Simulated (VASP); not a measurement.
Set up this calculation in VASP 6.6.1, as the native input.

- Task: single point
- Functional: PBE
- Potentials or basis: VASP PAW PBE potentials, release 64 (Li_sv, H, Rh_pv)
- Cutoff: 650 eV
- k mesh: 4 × 3 × 3
- Occupations: methfessel-paxton, width 0.0689 eV
- Spin: no spin polarisation
- Dipole correction: no
- Further INCAR settings: ALGO = Normal; EDIFF = 1e-06; NBANDS = 24

The structure of Li3H4Rh lies in POSCAR:

```
Li3H4Rh
1.0
   -0.0039130000      0.0016110000      4.1566860000
    3.1980360000     -3.2005390000      2.0740870000
    3.1999500000      3.1985380000     -2.0801170000
Li H Rh
3 4 1
Direct
    0.3986908522      0.4051199162      0.2246463229
    0.7711798133      0.8468361870      0.3959927544
    0.6339093575      0.5833612922      0.8015122342
    0.3712348462      0.7307199617      0.3861347516
    0.0573527898      0.6694811180      0.7766801684
    0.7131588162      0.1934094749      0.6525908614
    0.9366405339      0.3485887441      0.2144326385
    0.9798391659      0.0033151760      0.9874145091
```

One way to write it, as run:

INCAR

```
PREC = Accurate
ENCUT = 650
EDIFF = 1E-6
ISMEAR = 1
SIGMA = 0.0689
LREAL = False
LASPH = True
NELM = 120
ALGO = Normal
ISIF = 2
LWAVE = False
LCHARG = False
GGA = PE
NBANDS = 24
GGA_COMPAT = False
```

KPOINTS

```
regular mesh
0
Gamma
  4 3 3
```

Potentials or basis: VASP PAW PBE potentials, release 64 (Li_sv, H, Rh_pv).

Command:

```bash
$ cat potpaw_PBE.64/Li_sv/POTCAR potpaw_PBE.64/H/POTCAR potpaw_PBE.64/Rh_pv/POTCAR > POTCAR
$ mpirun -np 1 vasp_std > vasp.out
```

Results of the run:

| Property | Result |
| --- | --- |
| Pressure | -7.4 GPa |
| Largest force | 1.610 eV/Å |
| Band gap on the k mesh | 0.39 eV |

Caveat: the k points lie up to 0.46 Å⁻¹ apart; forces of over 1 eV/Å act on the atoms, so gaps and moduli don't describe the material at rest.

Run time: 87 s on 1 thread of Intel Xeon 8481C, with other jobs on the host, peak memory 0.26 GiB.
